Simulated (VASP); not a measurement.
Al:

```xyz
4
Lattice="2.8271 0.0000 0.0000 -1.4135 2.4483 0.0000 0.0000 0.0000 9.1860" Properties=species:S:1:pos:R:3 pbc="T T T"
Al    0.0000    0.0000    0.0000
Al    0.0000    1.6322    2.2965
Al    0.0000    0.0000    4.5930
Al    1.4135    0.8161    6.8895
```

This isn't the form of Al at room conditions, which is fcc.

- Program: VASP 6.6.1
- Task: relaxation of cell and atoms
- Functional: PBEsol
- Potentials or basis: VASP PAW PBE potentials, release 64 (Al)
- Cutoff: 500 eV
- k mesh: 9 × 9 × 3
- Occupations: fermi-dirac, width 0.1 eV
- Spin: no spin polarisation

At the start: pressure 1.7 GPa; volume 15.90 Å³/atom.

**Question.** How do energy, volume and symmetry change on relaxing?

**Answer.** Over 4 steps the energy falls by 3.7 meV/atom and the volume is 16.24 Å³/atom (+2.2 %); space group P6_3/mmc (No. 194, to 0.1 Å) before and after.

Step by step:
```csv
step,energy change (eV),largest force (eV/Å),pressure (GPa),volume (Å³)
1,0.0000,0.0000,1.73,63.58
2,-0.0137,0.0000,-0.34,65.17
3,-0.0137,0.0000,-0.36,65.19
4,-0.0148,0.0000,-0.06,64.97
```

Final structure:
```
Al
1.0
     2.82905    0.00000    0.00000
    -1.41453    2.45003    0.00000
     0.00000    0.00000    9.37339
Al
4
Direct
  0.00000 0.00000 0.00000
  0.33333 0.66667 0.25000
  0.00000 0.00000 0.50000
  0.66667 0.33333 0.75000
```

Caveat: the PAW data sets were made with another functional, which shifts forces and pressure a little.

Time and hardware: the PBEsol cell relaxation behind this (4 atoms in its input) took 37 s (wall time) on one MPI rank of Intel Xeon 8481C. Command: `mpirun -np 1 vasp_std > vasp.out`. The host was shared with other jobs, which can slow a run.
